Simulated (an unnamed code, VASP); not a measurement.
## AgI in VASP and in the unnamed code

```
I Ag
1.0
     0.00000    3.19276    3.19276
     3.19276    0.00000    3.19276
     3.19276    3.19276    0.00000
I Ag
1 1
Direct
  0.75000 0.75000 0.75000
  0.00000 0.00000 0.00000
```

Alike in both runs: task single point; functional PBEsol; k mesh 7 × 7 × 7; occupations fermi-dirac, width 0.05 eV; no spin polarisation.

|  | VASP | unnamed code |
| --- | --- | --- |
| version | VASP 6.6.1 | unnamed code |
| potentials or method | VASP PAW PBE potentials, release 64 (I, Ag) | unnamed-code PAW |
| plane-wave cutoff (eV) | 500 | 420 |
| valence electrons in the cell | 18 | 36 |

```tsv
	VASP	unnamed code	unnamed code less VASP
gap on the k mesh at the Fermi level (eV)	1.20	1.19	-0.004
least direct gap on the mesh (eV)	1.20	1.19	-0.004
pressure (GPa)	1.1	1.1	+0.04
```

VASP's potentials were made for PBE, not for PBEsol. VASP's potentials hold 18 valence electrons a cell and the unnamed code's 36, so a difference there can come from the potentials and not from the codes.

Spin-orbit coupling is off throughout. Noted on the unnamed code's run: odd divisions of the mesh miss points on the zone boundary, where band edges often lie, so the gap on the mesh can be too wide.

Time and hardware:

- unnamed code: 6.2 s of wall time on 2 threads of an Intel Xeon at 2.5 GHz (Skylake/Cascade Lake), started by `dft run input.yaml --threads 2 --pin off --max-ram 5632MiB --backend cpu --events-out ev --progress --plain --runs-dir out`.

Each time is that of a single run on a shared host, so it is rough. A run may also have computed things that aren't shown. The unnamed code was a development build.
